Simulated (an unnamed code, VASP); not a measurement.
Two plane-wave programs on AsPt2

```
As Pt
1.0
     3.54942    0.00000    0.00000
     0.00000    6.95441    0.00000
     0.00000    0.00000    4.13706
As Pt
2 4
Direct
  0.00000 0.00000 0.00000
  0.50000 0.50000 0.50000
  0.25152 0.33611 0.00000
  0.74848 0.66389 0.00000
  0.75152 0.16389 0.50000
  0.24848 0.83611 0.50000
```

Alike in both runs: functional PBE; k mesh 4 × 4 × 6; occupations gaussian, width 0.1 eV; no spin polarisation.

The unnamed code relaxed the structure, and its values are those at the end. VASP's run is a single point on that final structure, the one shown.

|  | VASP | unnamed code |
| --- | --- | --- |
| version | VASP 6.6.1 | unnamed code |
| potentials or method | VASP PAW PBE potentials, release 64 (As, Pt) | scalar-relativistic, plane waves, PAW |
| plane-wave cutoff (eV) | 520 | 420 |
| valence electrons in the cell | 50 | 102 |

```csv
,VASP,unnamed code,unnamed code less VASP
gap on the k mesh at the Fermi level (eV),none,none,-
pressure (GPa),0.0,0.0,-0.01
```

A gap of «none» marks a metal or a gap that the smearing closes. The functional is the same, so the differences come from potentials, cutoffs and numerics. VASP's potentials hold 50 valence electrons a cell and the unnamed code's 102, so a difference there can come from the potentials and not from the codes.

The k mesh is coarse, so the values compare programs but aren't converged. Spin-orbit coupling is off throughout.

Time and hardware:

- unnamed code: 186 s of wall time on 1 thread of an Intel Xeon Platinum 8488C (Sapphire Rapids), started by `dft run input.yaml --threads 1 --pin off --max-ram 2560MiB --backend cpu --events-out ev --progress --plain --runs-dir out`.

Each time is that of a single run on a shared host, so it is rough. The unnamed code's time covers its whole relaxation, of 18 steps. The unnamed code was a development build. These times show the scale of the cost.
